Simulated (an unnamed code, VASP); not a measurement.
## HfGa2Te3 in VASP and in the unnamed code

The input INCAR:

```
SYSTEM = HfGa2Te3
ALGO = Normal
EDIFF = 1E-6
EDIFFG = -0.04
ENCUT = 600
GGA = PE
IBRION = 2
ISIF = 3
ISMEAR = 0
LASPH = .TRUE.
LCHARG = .FALSE.
LREAL = .FALSE.
LWAVE = .FALSE.
NELM = 60
NSW = 90
PREC = Accurate
SIGMA = 0.1
```

Contents of KPOINTS:

```
k-points
0
G
  4 4 2
  0 0 0
```

The input POSCAR:

```
HfGa2Te3
1.0
    4.0885460300      0.0000000000      0.0000000000
    0.0000000000      4.0885460300      0.0000000000
    0.0000000000      0.0000000000      8.9228719000
Hf Ga Te
1 2 3
Direct
    0.5000000000      0.5000000000      0.0000000000
    0.5000000000      0.0000000000      0.7391800300
    0.0000000000      0.5000000000      0.2608199700
    0.5000000000      0.0000000000      0.3822810100
    0.0000000000      0.5000000000      0.6177189900
    0.0000000000      0.0000000000      0.0000000000
```

Input for the unnamed code:

```yaml
crystal:
  lattice:
    - [4.08854603, 0.0, 0.0]
    - [0.0, 4.08854603, 0.0]
    - [0.0, 0.0, 8.9228719]
  atoms:
    - { symbol: Hf, position: [0.5, 0.5, 0.0] }
    - { symbol: Ga, position: [0.5, 0.0, 0.73918003] }
    - { symbol: Ga, position: [0.0, 0.5, 0.26081997] }
    - { symbol: Te, position: [0.5, 0.0, 0.38228101] }
    - { symbol: Te, position: [0.0, 0.5, 0.61771899] }
    - { symbol: Te, position: [0.0, 0.0, 0.0] }
basis:
  ecutwfc: 420
kpoints:
  mp_grid: { grid: [4, 4, 2] }
hamiltonian:
  xc: pbe
scf:
  occupations: { method: gaussian, width: 0.1 }
  lower_state_search: "off"
output:
  forces: true
  stress: true
  eigenvalues: true
relax:
  adjacent_minimum: "off"
  f_tol: 0.04
  max_steps: 70
  cell: { stress_tol: 0.4 }
```

Change from the starting cell: species swapped into the Hf2Sb3Pd type (P-4m2, No. 115).

Alike in both runs: task relaxation of cell and atoms; functional PBE; k mesh 4 × 4 × 2; occupations gaussian, width 0.1 eV; no spin polarisation.

|  | VASP | unnamed code |
| --- | --- | --- |
| version | VASP 6.6.1 | unnamed code |
| potentials or method | VASP PAW PBE potentials, release 64 (Hf_pv, Ga_d, Te) | scalar-relativistic, plane waves, PAW |
| plane-wave cutoff (eV) | 600 | 420 |
| valence electrons in the cell | 54 | 100 |

```csv
,VASP,unnamed code,unnamed code less VASP
"gap on the k mesh at the Fermi level, each at its own relaxed structure (eV)",none,none,-
relaxed volume (Å³/atom),25.33,25.27,-0.052
relaxed length of the cell vector where the two differ most in proportion (Å),9.250,9.159,-0.0912
```

A gap of «none» marks a metal or a gap that the smearing closes. VASP's potentials hold 54 valence electrons a cell and the unnamed code's 100, so a difference there can come from the potentials and not from the codes.

The k mesh is coarse, so the values compare programs but aren't converged. Spin-orbit coupling is off throughout.

Cost of the runs:

|  | VASP | unnamed code |
| --- | --- | --- |
| wall time | not given | 102 s |
| run on | 1 core | 1 thread |
| processor | AMD EPYC 9R45 (Zen 5) | Intel Xeon at 2.5 GHz (Skylake/Cascade Lake) |
| launch command | `mpirun -np 1 vasp_std > vasp.out` | `dft run input.yaml --threads 1 --pin off --max-ram 2560MiB --backend cpu --events-out ev --progress --plain --runs-dir out` |

Each run was timed once on a shared host, so it is rough. The unnamed code's time covers its whole relaxation, of 5 steps. The unnamed code was a development build.
